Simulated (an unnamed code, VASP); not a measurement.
## Ba: VASP beside the unnamed code

```
Ba
1.0
     0.00000    3.23267    3.23267
     3.23267    0.00000    3.23267
     3.23267    3.23267    0.00000
Ba
1
Direct
  0.00000 0.00000 0.00000
```

Alike in both runs: task relaxation of cell and atoms; functional PBEsol; k mesh 7 × 7 × 7; occupations fermi-dirac, width 0.05 eV; no spin polarisation.

|  | VASP | unnamed code |
| --- | --- | --- |
| version | VASP 6.6.1 | unnamed code |
| potentials or method | VASP PAW PBE potentials, release 64 (Ba_sv), cutoff 600 eV | all-electron LAPW, scalar-relativistic |

The unnamed code gave:

```
relaxed volume (Å³/atom)                                                      : 59.62
relaxed length of the cell vector where the two differ most in proportion (Å) : 4.385
```

Question: Which values does VASP return?

Answer: Relaxed volume (Å³/atom): 59.98; relaxed length of the cell vector where the two differ most in proportion (Å): 4.394.

VASP's potentials were made for PBE, not for PBEsol. The unnamed code ran all-electron here, and VASP with PAW potentials.

Spin-orbit coupling is off throughout.

Cost of the runs:

|  | VASP | unnamed code |
| --- | --- | --- |
| wall time | not given | 5.2 s |
| run on | 1 core | 1 thread |
| processor | Intel Xeon 6975P-C (Granite Rapids) | Arm Neoverse V1 |
| launch command | `mpirun -np 1 vasp_std > vasp.out` | `dft run input.yaml --threads 1 --pin off --max-ram 3072MiB --backend cpu --events-out ev --progress --plain --runs-dir out` |

Each run was timed once on a shared host, so it is rough. The unnamed code's time covers its whole relaxation, of 5 steps. The unnamed code was a development build.
